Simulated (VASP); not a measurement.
# PbS (Fm-3m) in VASP: notebook, part 2 of 2

VASP 6.6.1.

### 4 Single point, LDA

INCAR reads:

```
PREC = Accurate ; ENCUT = 500
EDIFF = 1E-6 ; ISMEAR = 0
SIGMA = 0.01 ; LREAL = False
LASPH = True ; NELM = 120
ALGO = Normal ; ISIF = 2
LWAVE = False ; LCHARG = False
NBANDS = 17 ; GGA_COMPAT = False
```

KPOINTS reads:

```
regular mesh
0
Gamma
  10 10 10
```

POSCAR reads:

```
PbS
1.0
    0.0000000000      2.9231361990      2.9231361990
    2.9231361990      0.0000000000      2.9231361990
    2.9231361990      2.9231361990      0.0000000000
Pb S
1 1
Direct
    0.0000000000      0.0000000000      0.0000000000
    0.5000000000      0.5000000000      0.5000000000
```

Potentials or basis: VASP PAW LDA potentials, release 64 (Pb_d, S).

Command:

```console
$ cat potpaw_LDA.64/Pb_d/POTCAR potpaw_LDA.64/S/POTCAR > POTCAR
$ mpirun -np 1 vasp_std > vasp.out
```

OUTCAR:

```text
PREC = Accurate
   ENCUT = 500
   EDIFF = 1E-6
   ISMEAR = 0
   LREAL = False
   LASPH = True
   NELM = 120
   ISIF = 2

 ion  position               nearest neighbor table
   1  0.000  0.000  0.000-   2 2.92   2 2.92   2 2.92   2 2.92   2 2.92   2 2.92
   2  0.500  0.500  0.500-   1 2.92   1 2.92   1 2.92   1 2.92   1 2.92   1 2.92

  LATTYP: Found a face centered cubic cell.
 ALAT       =     5.8462723980

  Lattice vectors:

 A1 = (   0.0000000000,   2.9231361990,   2.9231361990)
 A2 = (   2.9231361990,   0.0000000000,   2.9231361990)
 A3 = (   2.9231361990,   2.9231361990,   0.0000000000)

Analysis of symmetry for initial positions (statically):
=====================================================================
 Subroutine PRICEL returns:
 Original cell was already a primitive cell.

 Routine SETGRP: Setting up the symmetry group for a
 face centered cubic supercell.

 Subroutine GETGRP returns: Found 48 space group operations
 (whereof 48 operations were pure point group operations)
 out of a pool of 48 trial point group operations.

The static configuration has the point symmetry O_h .

Analysis of symmetry for dynamics (positions and initial velocities):
=====================================================================
 Subroutine PRICEL returns:
 Original cell was already a primitive cell.

 Routine SETGRP: Setting up the symmetry group for a
 face centered cubic supercell.

 Subroutine GETGRP returns: Found 48 space group operations
 (whereof 48 operations were pure point group operations)
 out of a pool of 48 trial point group operations.

The dynamic configuration has the point symmetry O_h .

 Subroutine INISYM returns: Found 48 space group operations
 (whereof 48 operations are pure point group operations),
 and found     1 'primitive' translations

----------------------------------------------------------------------------------------

                                     Primitive cell

  volume of cell :      49.9548

  direct lattice vectors                    reciprocal lattice vectors
     0.000000000  2.923136199  2.923136199    -0.171049163  0.171049163  0.171049163
     2.923136199  0.000000000  2.923136199     0.171049163 -0.171049163  0.171049163
     2.923136199  2.923136199  0.000000000     0.171049163  0.171049163 -0.171049163

  length of vectors
     4.133938857  4.133938857  4.133938857     0.296265841  0.296265841  0.296265841

  position of ions in fractional coordinates (direct lattice)
     0.000000000  0.000000000  0.000000000
     0.500000000  0.500000000  0.500000000

  ion indices of the primitive-cell ions
   primitive index   ion index
                 1           1
                 2           2

----------------------------------------------------------------------------------------

 KPOINTS: regular mesh

Automatic generation of k-mesh.
 Grid dimensions read from file:
 generate k-points for:   10   10   10

 Generating k-lattice:

  Cartesian coordinates                     Fractional coordinates (reciprocal lattice)
    -0.017104916  0.017104916  0.017104916     0.100000000  0.000000000  0.000000000
     0.017104916 -0.017104916  0.017104916     0.000000000  0.100000000  0.000000000
     0.017104916  0.017104916 -0.017104916     0.000000000  0.000000000  0.100000000

  Length of vectors
     0.029626584  0.029626584  0.029626584

  Shift w.r.t. Gamma in fractional coordinates (k-lattice)
     0.000000000  0.000000000  0.000000000

 Subroutine IBZKPT returns following result:
 ===========================================

 Found     47 irreducible k-points:

 Following reciprocal coordinates:
            Coordinates               Weight
  0.000000  0.000000  0.000000      1.000000
  0.100000  0.000000  0.000000      8.000000
  0.200000  0.000000  0.000000      8.000000
  0.300000  0.000000  0.000000      8.000000
  0.400000  0.000000  0.000000      8.000000
  0.500000  0.000000  0.000000      4.000000
[... 16 lines left out ...]
  0.300000  0.300000  0.000000      6.000000
  0.400000  0.300000  0.000000     24.000000
 [... further k-points ...]
   k-points           NKPTS =     47   k-points in BZ     NKDIM =     47   number of bands    NBANDS=     17
   number of dos      NEDOS =    301   number of ions     NIONS =      2
   total plane-waves  NPLWV =  27000
   dimension x,y,z NGX =    30 NGY =   30 NGZ =   30
   dimension x,y,z NGXF=    60 NGYF=   60 NGZF=   60
   ions per type =               1   1
   NGX,Y,Z   is equivalent  to a cutoff of  12.06, 12.06, 12.06 a.u.
   NGXF,Y,Z  is equivalent  to a cutoff of  24.13, 24.13, 24.13 a.u.
 SYSTEM =  unknown system
   PREC   = accura    normal or accurate (medium, high low for compatibility)
   ISTART =      0    job   : 0-new  1-cont  2-samecut
   ICHARG =      2    charge: 1-file 2-atom 10-const
   ISPIN  =      1    spin polarized calculation?
   LNONCOLLINEAR =      F non collinear calculations
   LSORBIT =      F    spin-orbit coupling
   LASPH  =      T    aspherical Exc in radial PAW
   ENCUT  =  500.0 eV  36.75 Ry    6.06 a.u.   7.54  7.54  7.54*2*pi/ulx,y,z
   NELM   =    120;   NELMIN=  2; NELMDL= -5     # of ELM steps
   EDIFF  = 0.1E-05   stopping-criterion for ELM
   LREAL  =      F    real-space projection
   EDIFFG = 0.1E-04   stopping-criterion for IOM
   NSW    =      0    number of steps for IOM
   IBRION =     -1    ionic relax: 0-MD 1-quasi-New 2-CG
   NFREE  =      0    steps in history (QN), initial steepest desc. (CG)
   ISIF   =      2    stress and relaxation
   ISYM   =      2    0-nonsym 1-usesym 2-fastsym
   POTIM  = 0.5000    time-step for ionic-motion
   TEBEG  =    0.0;   TEEND  =   0.0 temperature during run
   PSTRESS=    0.0 pullay stress
   NELECT =      20.0000    total number of electrons
   NUPDOWN=      -1.0000    fix difference up-down
   EMIN   =  10.00;   EMAX   =-10.00  energy-range for DOS
   EFERMI =   0.00;   METHOD = LEGACY
   ISMEAR =     0;   SIGMA  =   0.01  broadening in eV -4-tet -1-fermi 0-gaus
   EFERMI_NEDOS =   21; number of points for ismear=-14 and -15
   IALGO  =     38    algorithm
   IMIX   =      4    mixing-type and parameters
     AMIX     =   0.40;   BMIX     =  1.00
     AMIX_MAG =   1.60;   BMIX_MAG =  1.00
  volume/ion in A,a.u.               =      24.98       168.56
  Fermi-wavevector in a.u.,A,eV,Ry     =   1.206588  2.280121 19.808115  1.455855
  Thomas-Fermi vector in A             =   2.342251
   LORBIT       =      0    0 simple, 1 ext, 2 COOP (PROOUT), +10 PAW based schemes
   GGA     = CA    functional components
   LHFCALC =     F    Hartree Fock is set to
   AEXX    =    0.0000 exact exchange contribution
   IVDW    =     0    specifies the selected vdW correction
   LEPSILON=     F    determine dielectric tensor
   LRPA    =     F    only Hartree local field effects (RPA)
 non-spin polarized calculation
 Gauss-broadening in eV      SIGMA  =   0.01
  energy-cutoff  :      500.00
  volume of cell :       49.95
 maximum number of plane-waves:      1295
   NGX = 15   NGY = 15   NGZ = 15

 number of electron      19.9999997 magnetization

 Free energy of the ion-electron system (eV)
  ---------------------------------------------------
  ext. energy  EPLUGINS =         0.00000000
  ---------------------------------------------------
  free energy    TOTEN  =        -9.99824998 eV

  energy without entropy =       -9.99824899  energy(sigma->0) =       -9.99824948

 E-fermi :   6.2618     XC(G=0): -10.2284

 val. band max:        6.2422532720   @ k =   0.5000   0.0000   0.0000
 cond. band min:       6.2813607844   @ k =   0.5000   0.0000   0.0000
 fundamental gap:      0.0391075124
 Fermi energy:         6.2618070237

 k-point     1 :       0.0000    0.0000    0.0000
  band No.  band energies     occupation
      1     -10.6722      2.00000
      2     -10.6722      2.00000
      3     -10.6722      2.00000
      4     -10.6646      2.00000
      5     -10.6646      2.00000
      6      -7.7890      2.00000
[... 9 lines left out ...]
     16      12.7208      0.00000
     17      14.4896      0.00000
[... 441 lines left out ...]
 k-point    24 :       0.4000    0.3000    0.0000
  band No.  band energies     occupation
      1     -10.7983      2.00000
      2     -10.6934      2.00000
      3     -10.6464      2.00000
      4     -10.6168      2.00000
      5     -10.6121      2.00000
      6      -6.3738      2.00000
[... 9 lines left out ...]
     16      17.2413      0.00000
     17      17.8151      0.00000

 [... further k-points ...]

------------------------ aborting loop because EDIFF is reached ----------------------------------------

  FORCE on cell =-STRESS in cart. coord.  units (eV):
  Direction    XX          YY          ZZ          XY          YZ          ZX
  --------------------------------------------------------------------------------------
  -------------------------------------------------------------------------------------
  Total        0.0163370      0.0163370      0.0163370      0.0000000      0.0000000      0.0000000
  in kB        0.5239707      0.5239707      0.5239707      0.0000000      0.0000000      0.0000000
  external PRESSURE =       0.5239707 kB  Pullay stress =       0.0000000 kB

 VOLUME and BASIS-vectors are now :
 -----------------------------------------------------------------------------
  energy-cutoff  :      500.00
  volume of cell :       49.95
      direct lattice vectors                 reciprocal lattice vectors
     0.000000000  2.923136199  2.923136199    -0.171049163  0.171049163  0.171049163
     2.923136199  0.000000000  2.923136199     0.171049163 -0.171049163  0.171049163
     2.923136199  2.923136199  0.000000000     0.171049163  0.171049163 -0.171049163

 POSITION                                       TOTAL-FORCE (eV/Angst)
 -----------------------------------------------------------------------------------
      0.00000      0.00000      0.00000         0.000000      0.000000     -0.000000
      2.92314      2.92314      2.92314        -0.000000     -0.000000      0.000000
 -----------------------------------------------------------------------------------
    total drift:                               -0.000000      0.000000      0.000000

  FREE ENERGIE OF THE ION-ELECTRON SYSTEM (eV)
  ---------------------------------------------------
  free  energy   TOTEN  =        -9.9982499760 eV

  energy  without entropy=       -9.9982489897  energy(sigma->0) =       -9.99824948
```

OSZICAR:

```text
N       E                     dE             d eps       ncg     rms          rms(c)
DAV:   1     0.158476136406E+03    0.15848E+03   -0.95106E+03  1606   0.121E+03
DAV:   2     0.165927245905E+01   -0.15682E+03   -0.15060E+03  1706   0.314E+02
DAV:   3    -0.101348669459E+02   -0.11794E+02   -0.11700E+02  2081   0.914E+01
DAV:   4    -0.104130700778E+02   -0.27820E+00   -0.27796E+00  2037   0.153E+01
DAV:   5    -0.104235972210E+02   -0.10527E-01   -0.10526E-01  2374   0.290E+00    0.483E+00
DAV:   6    -0.100098947232E+02    0.41370E+00   -0.11803E+00  2551   0.776E+00    0.338E+00
DAV:   7    -0.100018312232E+02    0.80635E-02   -0.10298E-01  1959   0.164E+00    0.180E+00
DAV:   8    -0.999852591583E+01    0.33053E-02   -0.10051E-02  1993   0.103E+00    0.126E-01
DAV:   9    -0.999822956561E+01    0.29635E-03   -0.17333E-03  2492   0.347E-01    0.760E-02
DAV:  10    -0.999825559683E+01   -0.26031E-04   -0.12714E-04  1827   0.811E-02    0.417E-02
DAV:  11    -0.999825003305E+01    0.55638E-05   -0.22192E-05  2209   0.529E-02    0.134E-02
DAV:  12    -0.999824997598E+01    0.57070E-07   -0.97346E-07  1256   0.124E-02
   1 F= -.99982500E+01 E0= -.99982495E+01  d E =-.986263E-06
```

stdout:

```text
POSCAR found type information on POSCAR PbS
 POSCAR found :  2 types and       2 ions
 scaLAPACK will be used
 LDA part: xc-table for (Slater(with rela. corr.)+CA(PZ))
 , standard interpolation
 POSCAR, INCAR and KPOINTS ok, starting setup
 FFT: planning ... GRIDC
 FFT: planning ... GRID_SOFT
 FFT: planning ... GRID
 WAVECAR not read
 entering main loop
```

Run time: 29 s. Hardware: 1 thread of Intel Xeon 8481C, shared host; peak memory 0.17 GiB.

Results:

```yaml
Free_energy: -9.9982 eV
Pressure: 0.1 GPa
Band_gap_on_the_k_mesh: 0.04 eV
```

Levels at points of the mesh, in eV from the valence-band top:
| k point | band 6 | band 7 | band 8 | band 9 | band 10 | band 11 | band 12 | band 13 | band 14 | band 15 |
| --- | --- | --- | --- | --- | --- | --- | --- | --- | --- | --- |
| (0.00, 0.00, 0.00) | -14.03 | -6.06 | -2.44 | -2.44 | -2.44 | 5.14 | 5.14 | 5.14 | 6.48 | 6.48 |
| (0.50, 0.00, 0.00) | -12.63 | -9.25 | -1.99 | -1.99 | 0.00 | 0.04 | 1.68 | 1.68 | 8.47 | 9.96 |
| (0.50, 0.50, 0.00) | -12.11 | -7.41 | -5.70 | -3.81 | -3.81 | 3.48 | 5.55 | 5.67 | 5.67 | 11.17 |

Caveat: spin-orbit coupling is left out, which moves the levels of the heavy elements. A k mesh can miss the band edges.
